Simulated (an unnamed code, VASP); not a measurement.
ZnSiRu: VASP beside the unnamed code

POSCAR

```
ZnSiRu
1.0
    3.8340180000      0.0000000000      0.0000000000
    0.0000000000      3.8340180000      0.0000000000
    0.0000000000      0.0000000000      6.1281970000
Si Ru Zn
2 2 2
Direct
    0.2500000000      0.2500000000      0.1750000000
    0.7500000000      0.7500000000      0.8250000000
    0.7500000000      0.2500000000      0.0000000000
    0.2500000000      0.7500000000      0.0000000000
    0.2500000000      0.2500000000      0.6790000000
    0.7500000000      0.7500000000      0.3210000000
```

File INCAR.step1:

```
PREC = Accurate
ENCUT = 550
ISMEAR = -1
SIGMA = 0.1448
LREAL = False
LASPH = True
NELM = 120
NBANDS = 39
GGA = PE
ALGO = Normal
EDIFF = 1E-5
LWAVE = True
LCHARG = False
GGA_COMPAT = False
```

The input INCAR.step2:

```
PREC = Accurate
ENCUT = 550
EDIFF = 1E-6
ISMEAR = -1
SIGMA = 0.1448
LREAL = False
LASPH = True
NELM = 120
ALGO = Normal
ISIF = 2
LWAVE = False
LCHARG = False
METAGGA = R2SCAN
LMIXTAU = True
NBANDS = 39
ISTART = 1
GGA_COMPAT = False
```

KPOINTS

```
regular mesh
0
Gamma
  9 9 6
```

Input for the unnamed code:

```yaml
crystal:
  lattice:
    - [3.834018, 0.0, 0.0]
    - [0.0, 3.834018, 0.0]
    - [0.0, 0.0, 6.128197]
  atoms:
    - { symbol: Si, position: [0.25, 0.25, 0.175] }
    - { symbol: Si, position: [0.75, 0.75, 0.825] }
    - { symbol: Ru, position: [0.75, 0.25, 0.0] }
    - { symbol: Ru, position: [0.25, 0.75, 0.0] }
    - { symbol: Zn, position: [0.25, 0.25, 0.679] }
    - { symbol: Zn, position: [0.75, 0.75, 0.321] }
  symmetry: { tolerance: 0.0003 }
kpoints:
  mp_grid: { grid: [9, 9, 6], shift: [0, 0, 0] }
  band_path:
    path:
      - [0.0, 0.0, 0.0]
      - [0.0, 0.5, 0.0]
      - [0.5, 0.5, 0.0]
      - [0.0, 0.0, 0.0]
      - [0.0, 0.0, 0.5]
      - [0.0, 0.5, 0.5]
      - [0.5, 0.5, 0.5]
      - [0.0, 0.0, 0.5]
    npoints: 7
magnetization:
  spin_polarized: false
scf:
  occupations: { method: fermi_dirac, width: 0.1448 }
  lower_state_search: "off"
  max_iter: 200
hamiltonian:
  pseudopotentials: { kind: paw }
  xc: r2scan
basis:
  ecutwfc: 500
  fft_grid_basis: typed
output:
  forces: true
  stress: true
  eigenvalues: true
  bader: true
  populations: true
  elf: true
  write_potential: true
  volumetric_format: npy
  dos:
    e_range: [-12, 8]
    de: 0.05
    projected: { site_lists: { Ru: [Ru], Si: [Si], Zn: [Zn] } }
checkpoint:
  read: saved_state
```

Alike in both runs: task single point; functional r2SCAN; k mesh 9 × 9 × 6; occupations fermi-dirac, width 0.1448 eV; no spin polarisation.

|  | VASP | unnamed code |
| --- | --- | --- |
| version | VASP 6.6.1 | unnamed code |
| potentials or method | VASP PAW PBE potentials, release 64 (Si, Ru_pv, Zn) | PAW plane waves |
| plane-wave cutoff (eV) | 550 | 500 |
| valence electrons in the cell | 60 | 64 |

|  | VASP | unnamed code | unnamed code less VASP |
| --- | --- | --- | --- |
| pressure (GPa) | 27.3 | 26.5 | -0.79 |
| traceless stress, the component that is largest in VASP (GPa) | -19.67 | -19.42 | +0.252 |
| rms of the force components (eV/Å) | 1.808 | 1.774 | -0.0334 |

VASP's potentials were made for PBE, not for r2SCAN. Atom by atom the forces differ by 0.038 eV/Å (rms over components). VASP's potentials hold 60 valence electrons a cell and the unnamed code's 64, so a difference there can come from the potentials and not from the codes.
